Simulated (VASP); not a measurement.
# Ag in VASP: single point with PBE

Aim: the single point of Ag with PBE.

Everything below comes from runs of VASP 6.6.1. Logs are shortened: lines on timing, memory, paths and dates and some standing lists are left out, and cuts for length are marked.

**1. The cell of the first run**

The cell holds a slab with vacuum, 3 atoms: a = 2.936 Å, b = 2.936 Å, c = 34.168 Å, α = 90.00°, β = 90.00°, γ = 120.00°.

**2. Single point, PBE**

INCAR

```
PREC = Accurate
ENCUT = 400
EDIFF = 1E-6
ISMEAR = 1
SIGMA = 0.1
LREAL = F
LASPH = T
NELM = 120
ALGO = Normal
ISIF = 2
LWAVE = F
LCHARG = F
LDIPOL = T
IDIPOL = 3
DIPOL = 0.5 0.5 0.632
GGA = PE
NBANDS = 24
GGA_COMPAT = F
NELMDL = -8
```

KPOINTS

```
Automatic mesh
0
Gamma
  15 15 1
```

POSCAR

```
Ag
1.0
    2.9361876873      0.0000000000      0.0000000000
   -1.4680938437      2.5428131275      0.0000000000
    0.0000000000      0.0000000000     34.1679845240
Ag
3
Direct
    0.3333333333      0.6666666667      0.5615111612
    0.0000000000      1.0000000000      0.6323544571
    0.6666666667      0.3333333333      0.7021284862
```

Potentials or basis: VASP PAW PBE potentials, release 64 (Ag).

On the command line:

```sh
$ cat potpaw_PBE.64/Ag/POTCAR > POTCAR
$ mpirun -np 1 vasp_std > vasp.out
```

OUTCAR:

```text
PREC = Accurate
   ENCUT = 400
   EDIFF = 1E-6
   ISMEAR = 1
   LREAL = F
   LASPH = T
   NELM = 120
   ISIF = 2
   GGA = PE
   NELMDL = -8

 ion  position               nearest neighbor table
   1  0.333  0.667  0.562-   2 2.96   2 2.96   2 2.96
   2  0.000  0.000  0.632-   3 2.93   3 2.93   3 2.93   1 2.96   1 2.96   1 2.96
   3  0.667  0.333  0.702-   2 2.93   2 2.93   2 2.93

  LATTYP: Found a hexagonal cell.
 ALAT       =     2.9361876873
 C/A-ratio  =    11.6368530090

  Lattice vectors:

 A1 = (   2.9361876873,   0.0000000000,   0.0000000000)
 A2 = (  -1.4680938437,   2.5428131275,   0.0000000000)
 A3 = (   0.0000000000,   0.0000000000,  34.1679845240)

Analysis of symmetry for initial positions (statically):
=====================================================================
 Subroutine PRICEL returns:
 Original cell was already a primitive cell.

 Routine SETGRP: Setting up the symmetry group for a
 hexagonal supercell.

 Subroutine GETGRP returns: Found  6 space group operations
 (whereof  6 operations were pure point group operations)
 out of a pool of 24 trial point group operations.

The static configuration has the point symmetry C_3v.

Analysis of symmetry for dynamics (positions and initial velocities):
=====================================================================
 Subroutine PRICEL returns:
 Original cell was already a primitive cell.

 Routine SETGRP: Setting up the symmetry group for a
 hexagonal supercell.

 Subroutine GETGRP returns: Found  6 space group operations
 (whereof  6 operations were pure point group operations)
 out of a pool of 24 trial point group operations.

The dynamic configuration has the point symmetry C_3v.

 Subroutine INISYM returns: Found  6 space group operations
 (whereof  6 operations are pure point group operations),
 and found     1 'primitive' translations

----------------------------------------------------------------------------------------

                                     Primitive cell

  volume of cell :     255.1042

  direct lattice vectors                    reciprocal lattice vectors
     2.936187687  0.000000000  0.000000000     0.340577683  0.196632617  0.000000000
    -1.468093844  2.542813128  0.000000000     0.000000000  0.393265234  0.000000000
     0.000000000  0.000000000 34.167984524     0.000000000  0.000000000  0.029267164

  length of vectors
     2.936187687  2.936187687 34.167984524     0.393265234  0.393265234  0.029267164

  position of ions in fractional coordinates (direct lattice)
     0.333333333  0.666666667  0.561511161
     0.000000000  0.000000000  0.632354457
     0.666666667  0.333333333  0.702128486

  ion indices of the primitive-cell ions
   primitive index   ion index
                 1           1
                 2           2
                 3           3

----------------------------------------------------------------------------------------

 KPOINTS: Automatic mesh

Automatic generation of k-mesh.
 Grid dimensions read from file:
 generate k-points for:   15   15    1

 Generating k-lattice:

  Cartesian coordinates                     Fractional coordinates (reciprocal lattice)
     0.022705179  0.013108841  0.000000000     0.066666667  0.000000000  0.000000000
     0.000000000  0.026217682  0.000000000     0.000000000  0.066666667  0.000000000
     0.000000000  0.000000000  0.029267164     0.000000000  0.000000000  1.000000000

  Length of vectors
     0.026217682  0.026217682  0.029267164

  Shift w.r.t. Gamma in fractional coordinates (k-lattice)
     0.000000000  0.000000000  0.000000000

 Subroutine IBZKPT returns following result:
 ===========================================

 Found     27 irreducible k-points:

 Following reciprocal coordinates:
            Coordinates               Weight
  0.000000  0.000000  0.000000      1.000000
  0.066667 -0.000000  0.000000      6.000000
  0.133333 -0.000000  0.000000      6.000000
  0.200000  0.000000  0.000000      6.000000
  0.266667 -0.000000  0.000000      6.000000
  0.333333  0.000000  0.000000      6.000000
[... 16 lines left out ...]
  0.333333  0.200000  0.000000     12.000000
  0.400000  0.200000  0.000000      6.000000
 [... further k-points ...]
   k-points           NKPTS =     27   k-points in BZ     NKDIM =     27   number of bands    NBANDS=     24
   number of dos      NEDOS =    301   number of ions     NIONS =      3
   total plane-waves  NPLWV =  89600
   dimension x,y,z NGX =    20 NGY =   20 NGZ =  224
   dimension x,y,z NGXF=    40 NGYF=   40 NGZF=  448
   ions per type =               3
   NGX,Y,Z   is equivalent  to a cutoff of  11.32, 11.32, 10.90 a.u.
   NGXF,Y,Z  is equivalent  to a cutoff of  22.65, 22.65, 21.80 a.u.
 SYSTEM =  unknown system
   PREC   = accura    normal or accurate (medium, high low for compatibility)
   ISTART =      0    job   : 0-new  1-cont  2-samecut
   ICHARG =      2    charge: 1-file 2-atom 10-const
   ISPIN  =      1    spin polarized calculation?
   LNONCOLLINEAR =      F non collinear calculations
   LSORBIT =      F    spin-orbit coupling
   LASPH  =      T    aspherical Exc in radial PAW
   ENCUT  =  400.0 eV  29.40 Ry    5.42 a.u.   4.79  4.79 55.72*2*pi/ulx,y,z
   NELM   =    120;   NELMIN=  2; NELMDL= -8     # of ELM steps
   EDIFF  = 0.1E-05   stopping-criterion for ELM
   LREAL  =      F    real-space projection
   EDIFFG = 0.1E-04   stopping-criterion for IOM
   NSW    =      0    number of steps for IOM
   IBRION =     -1    ionic relax: 0-MD 1-quasi-New 2-CG
   NFREE  =      0    steps in history (QN), initial steepest desc. (CG)
   ISIF   =      2    stress and relaxation
   ISYM   =      2    0-nonsym 1-usesym 2-fastsym
   POTIM  = 0.5000    time-step for ionic-motion
   TEBEG  =    0.0;   TEEND  =   0.0 temperature during run
   PSTRESS=    0.0 pullay stress
   NELECT =      33.0000    total number of electrons
   NUPDOWN=      -1.0000    fix difference up-down
   EMIN   =  10.00;   EMAX   =-10.00  energy-range for DOS
   EFERMI =   0.00;   METHOD = LEGACY
   ISMEAR =     1;   SIGMA  =   0.10  broadening in eV -4-tet -1-fermi 0-gaus
   EFERMI_NEDOS =   21; number of points for ismear=-14 and -15
   IALGO  =     38    algorithm
   IMIX   =      4    mixing-type and parameters
     AMIX     =   0.40;   BMIX     =  1.00
     AMIX_MAG =   1.60;   BMIX_MAG =  1.00
  volume/ion in A,a.u.               =      85.03       573.84
  Fermi-wavevector in a.u.,A,eV,Ry     =   0.827955  1.564609  9.326932  0.685510
  Thomas-Fermi vector in A             =   1.940249
   LORBIT       =      0    0 simple, 1 ext, 2 COOP (PROOUT), +10 PAW based schemes
   GGA     = PE    functional components
   LHFCALC =     F    Hartree Fock is set to
   AEXX    =    0.0000 exact exchange contribution
   IVDW    =     0    specifies the selected vdW correction
   LEPSILON=     F    determine dielectric tensor
   LRPA    =     F    only Hartree local field effects (RPA)
 non-spin polarized calculation
 Methfessel and Paxton  Order N= 1 SIGMA  =   0.10
  energy-cutoff  :      400.00
  volume of cell :      255.10
 maximum number of plane-waves:      4664
 NGX is ok and might be reduce to    20

 dipolmoment           0.000000      0.000000      0.001613 electrons x Angstroem

 number of electron      33.0000013 magnetization

 dipolmoment           0.000000      0.000000     -0.000521 electrons x Angstroem

 Free energy of the ion-electron system (eV)
  ---------------------------------------------------
  ext. energy  EPLUGINS =         0.00000000
  ---------------------------------------------------
  free energy    TOTEN  =        -7.48205135 eV

  energy without entropy =       -7.48176456  energy(sigma->0) =       -7.48195575

 E-fermi :  -1.8214     XC(G=0):  -3.0200

 val. band max:       -1.8388910153   @ k =   0.1333   0.1333   0.0000
 cond. band min:      -1.7496505446   @ k =   0.2000   0.0667   0.0000
 fundamental gap:      0.0892404707
 Fermi energy:        -1.8214378014

 k-point     1 :       0.0000    0.0000    0.0000
  band No.  band energies     occupation
      1      -8.7381      2.00000
      2      -7.8266      2.00000
      3      -7.7010      2.00000
      4      -6.5128      2.00000
      5      -6.4838      2.00000
      6      -6.4838      2.00000
[... 16 lines left out ...]
     23       3.0384      0.00000
     24       3.2671      0.00000

 k-point     2 :       0.0667   -0.0000    0.0000
  band No.  band energies     occupation
      1      -8.6219      2.00000
      2      -7.7506      2.00000
      3      -7.5995      2.00000
      4      -6.5253      2.00000
      5      -6.5088      2.00000
      6      -6.4281      2.00000
[... 16 lines left out ...]
     23       3.1433      0.00000
     24       3.3651      0.00000

 k-point     3 :       0.1333   -0.0000    0.0000
  band No.  band energies     occupation
      1      -8.2961      2.00000
      2      -7.5557      2.00000
      3      -7.3341      2.00000
      4      -6.6318      2.00000
      5      -6.5610      2.00000
      6      -6.4710      2.00000
[... 16 lines left out ...]
     23       3.4578      0.00000
     24       3.6599      0.00000
[... 514 lines left out ...]
 k-point    23 :       0.3333    0.2000    0.0000
  band No.  band energies     occupation
      1      -7.3947      2.00000
      2      -7.2714      2.00000
      3      -7.2264      2.00000
      4      -6.8736      2.00000
      5      -6.7115      2.00000
      6      -6.4397      2.00000
[... 16 lines left out ...]
     23       6.3610      0.00000
     24       6.8246      0.00000

 k-point    24 :       0.4000    0.2000    0.0000
  band No.  band energies     occupation
      1      -7.4199      2.00000
      2      -7.2986      2.00000
      3      -7.2275      2.00000
      4      -6.9037      2.00000
      5      -6.7351      2.00000
      6      -6.4066      2.00000
[... 16 lines left out ...]
     23       6.5525      0.00000
     24       6.9362      0.00000

 [... further k-points ...]

------------------------ aborting loop because EDIFF is reached ----------------------------------------

 vacuum level on the upper side and lower side of the slab       (xc-potential included)        -0.019        -0.006

  FORCE on cell =-STRESS in cart. coord.  units (eV):
  Direction    XX          YY          ZZ          XY          YZ          ZX
  --------------------------------------------------------------------------------------
  -------------------------------------------------------------------------------------
  Total       -1.3913452     -1.3913452     -0.5067625      0.0000000      0.0000000     -0.0000000
  in kB       -8.7383185     -8.7383185     -3.1827129      0.0000000      0.0000000     -0.0000000
  external PRESSURE =      -6.8864499 kB  Pullay stress =       0.0000000 kB

 VOLUME and BASIS-vectors are now :
 -----------------------------------------------------------------------------
  energy-cutoff  :      400.00
  volume of cell :      255.10
      direct lattice vectors                 reciprocal lattice vectors
     2.936187687  0.000000000  0.000000000     0.340577683  0.196632617  0.000000000
    -1.468093844  2.542813128  0.000000000     0.000000000  0.393265234  0.000000000
     0.000000000  0.000000000 34.167984524     0.000000000  0.000000000  0.029267164

 POSITION                                       TOTAL-FORCE (eV/Angst)
 -----------------------------------------------------------------------------------
     -0.00000      1.69521     19.18570         0.000000      0.000000      0.116062
      0.00000      0.00000     21.60628        -0.000000     -0.000000     -0.082339
      1.46809      0.84760     23.99032        -0.000000      0.000000     -0.033723
 -----------------------------------------------------------------------------------
    total drift:                               -0.000000     -0.000000      0.000207

  FREE ENERGIE OF THE ION-ELECTRON SYSTEM (eV)
  ---------------------------------------------------
  free  energy   TOTEN  =        -7.4820513480 eV

  energy  without entropy=       -7.4817645555  energy(sigma->0) =       -7.48195575

 vacuum level on the upper side and lower side of the slab         2.592         2.605
```

Run time: 3 min. Hardware: 1 thread of Intel Xeon (Emerald Rapids), shared host; peak memory 0.3 GiB.

What came out:

| Quantity | Value |
| --- | --- |
| Free energy | -7.4821 eV |
| Largest force | 0.116 eV/Å |
| Band gap on the k mesh | zero (an odd number of electrons rules out a gap without spin polarisation) |

Forces on the atoms (eV/Å):
```
Ag   0.000  0.000  0.116
Ag   0.000  0.000 -0.082
Ag   0.000  0.000 -0.034
```

The gap in the log of VASP goes by the Fermi energy; the results here count the filled bands.